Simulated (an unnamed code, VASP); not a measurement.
## Two plane-wave programs on GaN

Contents of INCAR:

```
SYSTEM = GaN
PREC = Accurate ; ENCUT = 520
EDIFF = 1E-6 ; ISMEAR = 0
SIGMA = 0.05 ; LREAL = .False.
LASPH = .True. ; NELM = 120
ALGO = Normal ; ISIF = 2
LWAVE = .False. ; LCHARG = .False.
LDIPOL = .True. ; IDIPOL = 3
DIPOL = 0.5 0.5 0.374 ; GGA = PE
IVDW = 12 ; NBANDS = 26
GGA_COMPAT = .False. ; NELMDL = -8
```

The input KPOINTS:

```
Automatic mesh
0
Gamma
  9 9 1
  0 0 0
```

File POSCAR:

```
GaN
1.0
    3.2065728721      0.0000000000      0.0000000000
   -1.6032864360      2.7769735663      0.0000000000
    0.0000000000      0.0000000000     17.5000000000
Ga N
2 2
Direct
    0.3333333333      0.6666666667      0.2571428571
    0.5000000000      1.0000000000      0.4914285714
    0.6666666667      0.3333333333      0.2571428571
    0.8333333333      0.6666666667      0.4914285714
```

Input for the unnamed code:

```yaml
crystal:
  lattice:
    - [3.2065728721, 0.0, 0.0]
    - [-1.603286436, 2.7769735663, 0.0]
    - [0.0, 0.0, 17.5]
  atoms:
    - { symbol: Ga, position: [0.3333333333, 0.6666666667, 0.2571428571] }
    - { symbol: "N", position: [0.6666666667, 0.3333333333, 0.2571428571] }
    - { symbol: Ga, position: [0.5, 1.0, 0.4914285714] }
    - { symbol: "N", position: [0.8333333333, 0.6666666667, 0.4914285714] }
basis:
  ecutwfc: 420
kpoints:
  mp_grid: { grid: [9, 9, 1] }
hamiltonian:
  xc: pbe
  pseudopotentials: { kind: paw, paw: { folder: soft_1 } }
  dispersion: d3bj
scf:
  occupations: { method: gaussian, width: 0.05 }
output:
  forces: true
  eigenvalues: true
  write_density: true
  write_potential: true
  elf: true
  volumetric_format: npy
efield:
  axis: 3
  dipole_correction: true
  ramp_width: 0.04
```

Alike in both runs: task single point; functional PBE; dispersion D3(BJ); k mesh 9 × 9 × 1; occupations gaussian, width 0.05 eV; no spin polarisation.

```csv
,VASP,unnamed code
version,VASP 6.6.1,unnamed code
potentials or method,"VASP PAW PBE potentials, release 64 (Ga_d, N)","scalar-relativistic, plane waves, PAW"
plane-wave cutoff (eV),520,420
valence electrons in the cell,36,36
```

```tsv
	VASP	unnamed code	unnamed code less VASP
gap on the k mesh at the Fermi level (eV)	1.80	1.80	-0.001
least direct gap on the mesh (eV)	2.16	2.15	-0.012
rms of the force components (eV/Å)	0.030	0.030	+0.0002
```

The unnamed code's warnings: xc potential rough in thin density.

Cost of the runs:

- unnamed code: 12 s of wall time on 1 thread of an Arm Neoverse V1, started by `dft run input.yaml --threads 1 --pin off --max-ram 3072MiB --backend cpu --events-out ev --progress --plain --runs-dir out`.

Each time is that of a single run on a host shared with other jobs, which can slow it. A run may also have computed things that aren't shown. The unnamed code was a development build. These times show the scale of the cost.
